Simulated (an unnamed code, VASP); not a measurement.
## MgO in VASP and in the unnamed code

File INCAR:

```
SYSTEM = MgO
PREC     = Accurate       ! precision mode
ENCUT    = 520            ! plane-wave cutoff, eV
EDIFF    = 1E-6           ! SCF threshold, eV
ISMEAR   = 0              ! smearing method
SIGMA    = 0.02           ! smearing width, eV
LREAL    = .FALSE.        ! projectors in reciprocal space
LASPH    = .TRUE.         ! aspherical terms in the spheres
NELM     = 120            ! most SCF steps
ALGO     = Normal         ! electronic algorithm
ISIF     = 2              ! what is computed and relaxed
LWAVE    = .FALSE.        ! write WAVECAR
LCHARG   = .TRUE.         ! write CHGCAR
LDIPOL   = .TRUE.       
IDIPOL   = 3            
DIPOL    = 0.5 0.5 0.500
GGA      = CA             ! functional
LELF     = .TRUE.         ! ELF
LVHAR    = .TRUE.       
LVACPOTAV= .TRUE.       
NBANDS   = 11             ! bands
GGA_COMPAT= .FALSE.      
NELMDL   = -8
```

The input KPOINTS:

```
regular mesh
0
G
  9 9 1
  0 0 0
```

POSCAR

```
MgO
1.0
    3.2500000000      0.0000000000      0.0000000000
   -1.6250000000      2.8145825623      0.0000000000
    0.0000000000      0.0000000000     28.0000000000
Mg O
1 1
Direct
    0.3333333333      0.6666666667      0.5178571429
    0.6666666667      0.3333333333      0.4821428571
```

Input for the unnamed code:

```yaml
crystal:
  lattice:
    - [3.25, 0.0, 0.0]
    - [-1.625, 2.8145825623, 0.0]
    - [0.0, 0.0, 28.0]
  atoms:
    - { symbol: Mg, position: [0.3333333333, 0.6666666667, 0.5178571429] }
    - { symbol: O, position: [0.6666666667, 0.3333333333, 0.4821428571] }
  periodic: [true, true, false]
basis:
  ecutwfc: 420
kpoints:
  mp_grid: { grid: [9, 9, 1] }
hamiltonian:
  xc: lda
scf:
  occupations: { method: gaussian, width: 0.02 }
output:
  forces: true
  stress: true
  eigenvalues: true
```

Alike in both runs: task single point; functional LDA; k mesh 9 × 9 × 1; occupations gaussian, width 0.02 eV; no spin polarisation.

|  | VASP | unnamed code |
| --- | --- | --- |
| version | VASP 6.6.1 | unnamed code |
| potentials or method | VASP PAW LDA potentials, release 64 (Mg, O), cutoff 520 eV | scalar-relativistic, plane waves, PAW |
| valence electrons in the cell | 8 | 16 |

The unnamed code gave:

```
gap on the k mesh at the Fermi level (eV) : 0.06
least direct gap on the mesh (eV)         : 0.06
rms of the force components (eV/Å)        : 2.788
```

**Question.** Which values does VASP return?

**Answer.** gap on the k mesh at the Fermi level (eV): 0.04; least direct gap on the mesh (eV): 0.04; rms of the force components (eV/Å): 2.801.

LDA's correlation is that of Perdew and Zunger in VASP and of Perdew and Wang (1992) in the unnamed code. Atom by atom the forces differ by 0.013 eV/Å (rms over components). VASP's potentials hold 8 valence electrons a cell and the unnamed code's 16, so a difference there can come from the potentials and not from the codes.

How long it took:

- unnamed code: 1.5 s of wall time on 4 threads of an Intel Xeon 6975P-C (Granite Rapids), started by `dft run input.yaml --threads 4 --pin off --max-ram 12288MiB --backend cpu --events-out ev --progress --plain --runs-dir out`.

Each time is that of a single run on a shared host, so it is rough. A time includes anything else that the run computed. The unnamed code was a development build. These times show the scale of the cost.
